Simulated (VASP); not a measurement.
Write the native input for VASP 6.6.1 that does the following.

```yaml
Task: relaxation of cell and atoms
Functional: PBE
Potentials_or_basis: VASP PAW PBE potentials, release 64 (Cd, Cu, O)
Cutoff: 600 eV
k_mesh: 10 × 10 × 4
Occupations: gaussian, width 0.1 eV
Spin: no spin polarisation
Dipole_correction: no
Further_INCAR_settings: ALGO = Normal; EDIFF = 1e-06; IBRION = 2; EDIFFG = -0.01; NSW = 100; ISIF = 3
```

The structure of Cd3CuO lies in POSCAR:

```
Cd3CuO
1.0
    3.1610435300      0.0000000000      0.0000000000
    0.0000000000      3.1610435300      0.0000000000
    0.0000000000      0.0000000000      9.7736047347
Cd Cu O
3 1 1
Direct
    0.5000000000      0.5000000000      0.5000000000
    0.5000000000      0.5000000000      0.1664733011
    0.5000000000      0.5000000000      0.8335266989
    0.0000000000      0.0000000000      0.0000000000
    0.0000000000      0.0000000000      0.5000000000
```

The cell was generated, and may not be a known phase.

These files were run (other wordings do the same):

INCAR

```
SYSTEM = Cd3CuO
PREC = Accurate
ENCUT = 600
EDIFF = 1E-6
ISMEAR = 0
SIGMA = 0.1
LREAL = .FALSE.
LASPH = .TRUE.
NELM = 60
ALGO = Normal
ISIF = 3
LWAVE = .FALSE.
LCHARG = .FALSE.
GGA = PE
IBRION = 2
NSW = 100
EDIFFG = -0.01
```

KPOINTS

```
regular mesh
0
G
  10 10 4
  0 0 0
```

Potentials or basis: VASP PAW PBE potentials, release 64 (Cd, Cu, O).

Run with:

```console
$ cat potpaw_PBE.64/Cd/POTCAR potpaw_PBE.64/Cu/POTCAR potpaw_PBE.64/O/POTCAR > POTCAR
$ mpirun -np 1 vasp_std > vasp.out
```

Results of the run:

The relaxed volume is 20.01 Å³/atom and the relaxed cell is a = 3.163 Å, b = 3.163 Å, c = 10.000 Å, α = 90.00°, β = 90.00°, γ = 90.00°. The space group after relaxing (to 0.1 Å) is P4/mmm (No. 123), the energy gained by relaxing is 1.2 meV/atom and the ionic steps are 18. The pressure after relaxing is 0.0 GPa and the band gap on the k mesh is zero (an odd number of electrons rules out a gap without spin polarisation).

It took 78 min on 1 thread of Intel Xeon 8259CL, with other jobs on the host, peak memory 0.41 GiB.
